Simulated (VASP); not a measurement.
# CuAu3 (Pm-3m) in VASP: a series of runs

Runs on CuAu3. Level: PBEsol. Tasks: single point.

Everything below comes from runs of VASP 6.6.1. Logs are shortened: lines on timing, memory, paths and dates and some standing lists are left out, and cuts for length are marked.

### 1 The cell of the first run

Symmetry: Pm-3m, No. 221, cubic system. The conventional cell has a = 3.980 Å, b = 3.980 Å, c = 3.980 Å, α = 90.00°, β = 90.00°, γ = 90.00°. Within 3.7 Å of Cu (site symmetry m-3m) lie 12 Au at 2.81 Å. Au (site symmetry 4/mmm) has 4 Cu at 2.81 Å and 8 Au at 2.81 Å within 3.7 Å.

### 2 Single point, PBEsol

INCAR

```
SYSTEM = CuAu3
PREC = Accurate
ENCUT = 600
EDIFF = 1E-6
ISMEAR = 0
SIGMA = 0.05
LREAL = .False.
LASPH = .True.
NELM = 120
ALGO = Normal
ISIF = 2
LWAVE = .False.
LCHARG = .False.
GGA = PS
NBANDS = 30
GGA_COMPAT = .False.
```

KPOINTS

```
Automatic mesh
0
Gamma
  8 8 8
  0 0 0
```

POSCAR

```
CuAu3
1.0
    3.9800001683      0.0000000000      0.0000000000
    0.0000000000      3.9800001683      0.0000000000
    0.0000000000      0.0000000000      3.9800001683
Cu Au
1 3
Direct
    0.0000000000      0.0000000000      0.0000000000
    0.0000000000      0.5000000000      0.5000000000
    0.5000000000      0.0000000000      0.5000000000
    0.5000000000      0.5000000000      0.0000000000
```

Potentials or basis: VASP PAW PBE potentials, release 64 (Cu, Au).

Command:

```sh
$ cat potpaw_PBE.64/Cu/POTCAR potpaw_PBE.64/Au/POTCAR > POTCAR
$ mpirun -np 1 vasp_std > vasp.out
```

OUTCAR:

```text
SYSTEM = CuAu3
   PREC = Accurate
   ENCUT = 600
   EDIFF = 1E-6
   ISMEAR = 0
   LREAL = .False.
   LASPH = .True.
   NELM = 120
   ISIF = 2
   GGA = PS

 ion  position               nearest neighbor table
   1  0.000  0.000  0.000-   2 2.81   3 2.81   4 2.81   2 2.81   3 2.81   2 2.81   4 2.81   2 2.81
                             3 2.81   4 2.81   3 2.81   4 2.81
   2  0.000  0.500  0.500-   1 2.81   3 2.81   4 2.81   1 2.81   4 2.81   1 2.81   3 2.81   1 2.81
                             3 2.81   4 2.81   4 2.81   3 2.81
   3  0.500  0.000  0.500-   1 2.81   2 2.81   4 2.81   1 2.81   4 2.81   2 2.81   4 2.81   4 2.81
                             1 2.81   2 2.81   1 2.81   2 2.81
   4  0.500  0.500  0.000-   1 2.81   2 2.81   3 2.81   2 2.81   3 2.81   1 2.81   3 2.81   3 2.81
                             1 2.81   2 2.81   2 2.81   1 2.81

  LATTYP: Found a simple cubic cell.
 ALAT       =     3.9800001683

  Lattice vectors:

 A1 = (   3.9800001683,   0.0000000000,   0.0000000000)
 A2 = (   0.0000000000,   3.9800001683,   0.0000000000)
 A3 = (   0.0000000000,   0.0000000000,   3.9800001683)

Analysis of symmetry for initial positions (statically):
=====================================================================
 Subroutine PRICEL returns:
 Original cell was already a primitive cell.

 Routine SETGRP: Setting up the symmetry group for a
 simple cubic supercell.

 Subroutine GETGRP returns: Found 48 space group operations
 (whereof 48 operations were pure point group operations)
 out of a pool of 48 trial point group operations.

The static configuration has the point symmetry O_h .

Analysis of symmetry for dynamics (positions and initial velocities):
=====================================================================
 Subroutine PRICEL returns:
 Original cell was already a primitive cell.

 Routine SETGRP: Setting up the symmetry group for a
 simple cubic supercell.

 Subroutine GETGRP returns: Found 48 space group operations
 (whereof 48 operations were pure point group operations)
 out of a pool of 48 trial point group operations.

The dynamic configuration has the point symmetry O_h .

 Subroutine INISYM returns: Found 48 space group operations
 (whereof 48 operations are pure point group operations),
 and found     1 'primitive' translations

----------------------------------------------------------------------------------------

                                     Primitive cell

[... 94 lines left out ...]
   EDIFF  = 0.1E-05   stopping-criterion for ELM
   LREAL  =      F    real-space projection
   EDIFFG = 0.1E-04   stopping-criterion for IOM
   NSW    =      0    number of steps for IOM
   IBRION =     -1    ionic relax: 0-MD 1-quasi-New 2-CG
   NFREE  =      0    steps in history (QN), initial steepest desc. (CG)
   ISIF   =      2    stress and relaxation
   ISYM   =      2    0-nonsym 1-usesym 2-fastsym
   POTIM  = 0.5000    time-step for ionic-motion
   TEBEG  =    0.0;   TEEND  =   0.0 temperature during run
   PSTRESS=    0.0 pullay stress
   NELECT =      44.0000    total number of electrons
   NUPDOWN=      -1.0000    fix difference up-down
   EMIN   =  10.00;   EMAX   =-10.00  energy-range for DOS
   EFERMI =   0.00;   METHOD = LEGACY
   ISMEAR =     0;   SIGMA  =   0.05  broadening in eV -4-tet -1-fermi 0-gaus
   EFERMI_NEDOS =   21; number of points for ismear=-14 and -15
   IALGO  =     38    algorithm
   IMIX   =      4    mixing-type and parameters
     AMIX     =   0.40;   BMIX     =  1.00
     AMIX_MAG =   1.60;   BMIX_MAG =  1.00
  volume/ion in A,a.u.               =      15.76       106.36
  Fermi-wavevector in a.u.,A,eV,Ry     =   1.452143  2.744152 28.690856  2.108718
  Thomas-Fermi vector in A             =   2.569559
   LORBIT       =      0    0 simple, 1 ext, 2 COOP (PROOUT), +10 PAW based schemes
   GGA     = PS    functional components
   LHFCALC =     F    Hartree Fock is set to
   AEXX    =    0.0000 exact exchange contribution
   IVDW    =     0    specifies the selected vdW correction
   LEPSILON=     F    determine dielectric tensor
   LRPA    =     F    only Hartree local field effects (RPA)
 non-spin polarized calculation
 Gauss-broadening in eV      SIGMA  =   0.05
  energy-cutoff  :      600.00
  volume of cell :       63.04
 maximum number of plane-waves:      2176
 NGX is ok and might be reduce to    32

 number of electron      44.0000026 magnetization

 Free energy of the ion-electron system (eV)
  ---------------------------------------------------
  ext. energy  EPLUGINS =         0.00000000
  ---------------------------------------------------
  free energy    TOTEN  =       -16.18255802 eV

  energy without entropy =      -16.18044010  energy(sigma->0) =      -16.18149906

 E-fermi :   9.0696     XC(G=0): -12.8709

 val. band max:        9.0574590027   @ k =   0.3750   0.3750   0.0000
 cond. band min:       9.0815446805   @ k =   0.3750   0.3750   0.1250
 fundamental gap:      0.0240856778
 Fermi energy:         9.0696433501

 k-point     1 :       0.0000    0.0000    0.0000
  band No.  band energies     occupation
      1      -0.9636      2.00000
      2       1.5168      2.00000
      3       2.3473      2.00000
      4       2.3473      2.00000
      5       2.3473      2.00000
      6       2.4596      2.00000
[... 781 lines left out ...]
     29      19.4839      0.00000
     30      20.2099      0.00000

 [... further k-points ...]

------------------------ aborting loop because EDIFF is reached ----------------------------------------

  FORCE on cell =-STRESS in cart. coord.  units (eV):
  Direction    XX          YY          ZZ          XY          YZ          ZX
  --------------------------------------------------------------------------------------
  -------------------------------------------------------------------------------------
  Total       -0.2389444     -0.2389444     -0.2389444     -0.0000000     -0.0000000     -0.0000000
  in kB       -6.0723691     -6.0723691     -6.0723691     -0.0000000     -0.0000000     -0.0000000
  external PRESSURE =      -6.0723691 kB  Pullay stress =       0.0000000 kB

 VOLUME and BASIS-vectors are now :
 -----------------------------------------------------------------------------
  energy-cutoff  :      600.00
  volume of cell :       63.04
      direct lattice vectors                 reciprocal lattice vectors
     3.980000168  0.000000000  0.000000000     0.251256271  0.000000000  0.000000000
     0.000000000  3.980000168  0.000000000     0.000000000  0.251256271  0.000000000
     0.000000000  0.000000000  3.980000168     0.000000000  0.000000000  0.251256271

 POSITION                                       TOTAL-FORCE (eV/Angst)
 -----------------------------------------------------------------------------------
      0.00000      0.00000      0.00000         0.000000      0.000000      0.000000
      0.00000      1.99000      1.99000         0.000000      0.000000      0.000000
      1.99000      0.00000      1.99000         0.000000      0.000000      0.000000
      1.99000      1.99000      0.00000         0.000000      0.000000      0.000000
 -----------------------------------------------------------------------------------
    total drift:                                0.000000     -0.000000     -0.000000

  FREE ENERGIE OF THE ION-ELECTRON SYSTEM (eV)
  ---------------------------------------------------
  free  energy   TOTEN  =       -16.1825580180 eV

  energy  without entropy=      -16.1804400980  energy(sigma->0) =      -16.18149906
```

OSZICAR:

```text
N       E                     dE             d eps       ncg     rms          rms(c)
DAV:   1     0.379933406457E+03    0.37993E+03   -0.23832E+04  2204   0.201E+03
DAV:   2     0.672511015476E+01   -0.37321E+03   -0.34812E+03  2216   0.421E+02
DAV:   3    -0.175080321378E+02   -0.24233E+02   -0.23235E+02  2378   0.107E+02
DAV:   4    -0.179689002771E+02   -0.46087E+00   -0.45991E+00  2438   0.135E+01
DAV:   5    -0.179824722271E+02   -0.13572E-01   -0.13570E-01  2924   0.247E+00    0.187E+01
DAV:   6    -0.167026341581E+02    0.12798E+01   -0.10557E+01  2902   0.628E+01    0.953E+00
DAV:   7    -0.165416305754E+02    0.16100E+00   -0.45025E+00  2490   0.948E+01    0.111E+01
DAV:   8    -0.161962664362E+02    0.34536E+00   -0.41729E+00  2950   0.270E+01    0.413E+00
DAV:   9    -0.161998400219E+02   -0.35736E-02   -0.26454E-01  2766   0.135E+01    0.108E+00
DAV:  10    -0.161828256742E+02    0.17014E-01   -0.12072E-01  2486   0.816E+00    0.168E-01
DAV:  11    -0.161826155250E+02    0.21015E-03   -0.35960E-03  3246   0.103E+00    0.736E-02
DAV:  12    -0.161825684059E+02    0.47119E-04   -0.16357E-04  3270   0.265E-01    0.385E-02
DAV:  13    -0.161825574649E+02    0.10941E-04   -0.55983E-05  3016   0.196E-01    0.128E-02
DAV:  14    -0.161825580180E+02   -0.55316E-06   -0.45443E-06  2374   0.353E-02
   1 F= -.16182558E+02 E0= -.16181499E+02  d E =-.211792E-02
```

Wall time 88 s (1 thread of Intel Xeon (Emerald Rapids), shared host); peak memory 0.22 GiB.

Results:

```
Free energy            : -16.1826 eV
Pressure               : -0.6 GPa
Band gap on the k mesh : zero (bands 22 and 23 overlap by 2.15 eV)
```

Levels at points of the mesh, in eV from the Fermi level:
```
           k point  band 19  band 20  band 21  band 22  band 23  band 24  band 25  band 26
(0.00, 0.00, 0.00)    -1.49    -1.49    -1.49     0.92     0.92     0.92     5.90     5.90
(0.50, 0.00, 0.00)    -2.15    -1.94    -1.57    -1.49     5.19     5.55     5.87     5.87
(0.50, 0.50, 0.00)    -2.19    -2.19    -0.78    -0.22    -0.10    -0.10     8.30     8.86
(0.50, 0.50, 0.50)    -1.64    -1.64    -1.20    -1.13    -1.13    -1.13     2.96     2.96
```

Caveat: the PAW data sets were made with another functional, which shifts forces and pressure a little; spin-orbit coupling is left out, which moves the levels of the heavy elements.

### 3 Single point, PBEsol

INCAR

```
PREC = Accurate ; ENCUT = 600
EDIFF = 1E-6 ; ISMEAR = 0
SIGMA = 0.05 ; LREAL = F
LASPH = T ; NELM = 120
ALGO = Normal ; ISIF = 2
LWAVE = F ; LCHARG = T
GGA = PS ; LELF = T
LVHAR = T ; NBANDS = 30
GGA_COMPAT = F
```

KPOINTS

```
regular mesh
0
Gamma
  8 8 8
```

POSCAR is that of step 2.

Potentials or basis: VASP PAW PBE potentials, release 64 (Cu, Au).

Command:

```sh
$ cat potpaw_PBE.64/Cu/POTCAR potpaw_PBE.64/Au/POTCAR > POTCAR
$ mpirun -np 1 vasp_std > vasp.out
```

Wall time 92 s (1 thread of Intel Xeon (Emerald Rapids), shared host); peak memory 0.22 GiB.

It converged, with:

```yaml
Free_energy: -16.1826 eV
Pressure: -0.6 GPa
Band_gap_on_the_k_mesh: zero (bands 22 and 23 overlap by 2.15 eV)
```

Levels at points of the mesh, in eV from the Fermi level:
| k point | band 18 | band 19 | band 20 | band 21 | band 22 | band 23 | band 24 | band 25 | band 26 | band 27 |
| --- | --- | --- | --- | --- | --- | --- | --- | --- | --- | --- |
| (0.00, 0.00, 0.00) | -1.57 | -1.49 | -1.49 | -1.49 | 0.92 | 0.92 | 0.92 | 5.90 | 5.90 | 6.75 |
| (0.50, 0.00, 0.00) | -2.31 | -2.15 | -1.94 | -1.57 | -1.49 | 5.19 | 5.55 | 5.87 | 5.87 | 6.38 |
| (0.50, 0.50, 0.00) | -2.20 | -2.19 | -2.19 | -0.78 | -0.22 | -0.10 | -0.10 | 8.30 | 8.86 | 9.11 |
| (0.50, 0.50, 0.50) | -1.68 | -1.64 | -1.64 | -1.20 | -1.13 | -1.13 | -1.13 | 2.96 | 2.96 | 2.96 |

Caveat: the PAW data sets were made with another functional, which shifts forces and pressure a little; spin-orbit coupling is left out, which moves the levels of the heavy elements.

### 4 Single point, PBEsol

INCAR

```
SYSTEM = CuAu3
ALGO = Normal ; EDIFF = 1E-6
ENCUT = 600 ; GGA = PS
GGA_COMPAT = .False. ; ISIF = 2
ISMEAR = 0 ; LASPH = .True.
LCHARG = .False. ; LREAL = .False.
LWAVE = .False. ; NBANDS = 30
NELM = 120 ; PREC = Accurate
SIGMA = 0.05
```

KPOINTS

```
k-points
0
Gamma
  12 12 12
  0 0 0
```

POSCAR is that of step 3.

Potentials or basis: VASP PAW PBE potentials, release 64 (Cu, Au).

Command:

```sh
$ cat potpaw_PBE.64/Cu/POTCAR potpaw_PBE.64/Au/POTCAR > POTCAR
$ mpirun -np 1 vasp_std > vasp.out
```

OUTCAR:

```text
SYSTEM = CuAu3
   EDIFF = 1E-6
   ENCUT = 600
   GGA = PS
   ISIF = 2
   ISMEAR = 0
   LASPH = .True.
   LREAL = .False.
   NELM = 120
   PREC = Accurate

 ion  position               nearest neighbor table
   1  0.000  0.000  0.000-   2 2.81   3 2.81   4 2.81   2 2.81   3 2.81   2 2.81   4 2.81   2 2.81
                             3 2.81   4 2.81   3 2.81   4 2.81
   2  0.000  0.500  0.500-   1 2.81   3 2.81   4 2.81   1 2.81   4 2.81   1 2.81   3 2.81   1 2.81
                             3 2.81   4 2.81   4 2.81   3 2.81
   3  0.500  0.000  0.500-   1 2.81   2 2.81   4 2.81   1 2.81   4 2.81   2 2.81   4 2.81   4 2.81
                             1 2.81   2 2.81   1 2.81   2 2.81
   4  0.500  0.500  0.000-   1 2.81   2 2.81   3 2.81   2 2.81   3 2.81   1 2.81   3 2.81   3 2.81
                             1 2.81   2 2.81   2 2.81   1 2.81

  LATTYP: Found a simple cubic cell.
 ALAT       =     3.9800001683

  Lattice vectors:

 A1 = (   3.9800001683,   0.0000000000,   0.0000000000)
 A2 = (   0.0000000000,   3.9800001683,   0.0000000000)
 A3 = (   0.0000000000,   0.0000000000,   3.9800001683)

Analysis of symmetry for initial positions (statically):
[... 180 lines left out ...]
 val. band max:        9.0054397420   @ k =   0.4167   0.4167   0.0000
 cond. band min:       9.0290649951   @ k =   0.1667   0.0833   0.0833
 fundamental gap:      0.0236252531
 Fermi energy:         9.0072651285

 k-point     1 :       0.0000    0.0000    0.0000
  band No.  band energies     occupation
      1      -0.9642      2.00000
      2       1.5149      2.00000
      3       2.3447      2.00000
      4       2.3447      2.00000
      5       2.3447      2.00000
      6       2.4577      2.00000
[... 781 lines left out ...]
     29      18.7759      0.00000
     30      20.0532      0.00000

 [... further k-points ...]

------------------------ aborting loop because EDIFF is reached ----------------------------------------

  FORCE on cell =-STRESS in cart. coord.  units (eV):
  Direction    XX          YY          ZZ          XY          YZ          ZX
  --------------------------------------------------------------------------------------
  -------------------------------------------------------------------------------------
  Total       -0.3407752     -0.3407752     -0.3407752     -0.0000000      0.0000000     -0.0000000
  in kB       -8.6602279     -8.6602279     -8.6602279     -0.0000000      0.0000000     -0.0000000
  external PRESSURE =      -8.6602279 kB  Pullay stress =       0.0000000 kB

 VOLUME and BASIS-vectors are now :
 -----------------------------------------------------------------------------
  energy-cutoff  :      600.00
  volume of cell :       63.04
      direct lattice vectors                 reciprocal lattice vectors
     3.980000168  0.000000000  0.000000000     0.251256271  0.000000000  0.000000000
     0.000000000  3.980000168  0.000000000     0.000000000  0.251256271  0.000000000
     0.000000000  0.000000000  3.980000168     0.000000000  0.000000000  0.251256271

 POSITION                                       TOTAL-FORCE (eV/Angst)
 -----------------------------------------------------------------------------------
      0.00000      0.00000      0.00000         0.000000      0.000000      0.000000
      0.00000      1.99000      1.99000         0.000000      0.000000      0.000000
      1.99000      0.00000      1.99000         0.000000      0.000000      0.000000
      1.99000      1.99000      0.00000         0.000000      0.000000      0.000000
 -----------------------------------------------------------------------------------
    total drift:                                0.000000     -0.000000     -0.000000

  FREE ENERGIE OF THE ION-ELECTRON SYSTEM (eV)
  ---------------------------------------------------
  free  energy   TOTEN  =       -16.1945640164 eV

  energy  without entropy=      -16.1924930117  energy(sigma->0) =      -16.19352851
```

stdout:

```text
POSCAR found type information on POSCAR CuAu
 POSCAR found :  2 types and       4 ions
 scaLAPACK will be used
 -----------------------------------------------------------------------------
|                                                                             |
|                                                                             |
|     You enforced a specific xc type in the INCAR file but a different       |
|     I HOPE YOU KNOW WHAT YOU ARE DOING!                                     |
|                                                                             |
 -----------------------------------------------------------------------------

 LDA part: xc-table for (Slater+PW92), standard interpolation
 POSCAR, INCAR and KPOINTS ok, starting setup
 FFT: planning ... GRIDC
 FFT: planning ... GRID_SOFT
 FFT: planning ... GRID
 WAVECAR not read
 entering main loop
```

Wall time 3.1 min (1 thread of Intel Xeon (Emerald Rapids), shared host); peak memory 0.3 GiB.

Results:

```yaml
Free_energy: -16.1946 eV
Pressure: -0.9 GPa
Band_gap_on_the_k_mesh: zero (bands 22 and 23 overlap by 2.14 eV)
```

Levels at points of the mesh, in eV from the Fermi level:
```
           k point  band 20  band 21  band 22  band 23  band 24  band 25
(0.00, 0.00, 0.00)    -1.44    -1.44     0.99     0.99     0.99     5.96
(0.50, 0.00, 0.00)    -1.90    -1.51    -1.44     5.25     5.61     5.93
(0.50, 0.50, 0.00)    -2.15    -0.73    -0.17    -0.04    -0.04     8.36
(0.50, 0.50, 0.50)    -1.60    -1.14    -1.07    -1.07    -1.07     3.02
```

Caveat: the PAW data sets were made with another functional, which shifts forces and pressure a little; spin-orbit coupling is left out, which moves the levels of the heavy elements.

The gap in the log of VASP goes by the Fermi energy; the results here count the filled bands.